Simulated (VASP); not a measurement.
Write the native input for VASP 6.6.1 that does the following.

```
Task                   : relaxation of cell and atoms
Functional             : PBEsol
Potentials or basis    : VASP PAW PBE potentials, release 64 (Cs_sv, As)
Cutoff                 : 500 eV
k mesh                 : 4 × 4 × 4
Occupations            : fermi-dirac, width 0.0902 eV
Spin                   : no spin polarisation
Dipole correction      : no
Further INCAR settings : ALGO = Normal; EDIFF = 1e-07; IBRION = 2; EDIFFG = -0.05; NSW = 60; ISIF = 3
```

The structure of Cs2As lies in POSCAR:

```
Cs2As
1.0
    0.0000000000      3.7919770000      3.7919770000
    3.7919770000      0.0000000000      3.7919770000
    3.7919770000      3.7919770000      0.0000000000
Cs As
2 1
Direct
    0.2500000000      0.2500000000      0.2500000000
    0.7500000000      0.7500000000      0.7500000000
    0.0000000000      0.0000000000      0.0000000000
```

The input as run:

INCAR

```
SYSTEM = Cs2As
PREC = Accurate ; ENCUT = 500
EDIFF = 1E-7 ; ISMEAR = -1
SIGMA = 0.0902 ; LREAL = .False.
LASPH = .True. ; NELM = 120
ALGO = Normal ; ISIF = 3
LWAVE = .False. ; LCHARG = .False.
GGA = PS ; IBRION = 2
NSW = 60 ; EDIFFG = -0.05
GGA_COMPAT = .False. ; NELMIN = 4
```

KPOINTS

```
regular mesh
0
Gamma
  4 4 4
  0 0 0
```

Potentials or basis: VASP PAW PBE potentials, release 64 (Cs_sv, As).

Command:

```bash
$ cat potpaw_PBE.64/Cs_sv/POTCAR potpaw_PBE.64/As/POTCAR > POTCAR
$ mpirun -np 1 vasp_std > vasp.out
```

It gave:

* Relaxed volume: 49.87 Å³/atom
* Relaxed cell: a = 5.959 Å, b = 5.959 Å, c = 5.959 Å, α = 60.00°, β = 60.00°, γ = 60.00°
* Space group after relaxing (to 0.1 Å): Fm-3m (No. 225)
* Energy gained by relaxing: 226.4 meV/atom
* Ionic steps: 4
* Pressure after relaxing: 0.0 GPa
* Band gap on the k mesh: zero (an odd number of electrons rules out a gap without spin polarisation)

Caveat: the volume moved by over 15 % at a fixed basis, so the end points are rough; the PAW data sets were made with another functional, which shifts forces and pressure a little; spin-orbit coupling is left out, which moves the levels of the heavy elements.

Wall time 72 s on 1 thread of Intel Xeon 8481C (shared host), peak memory 0.24 GiB.
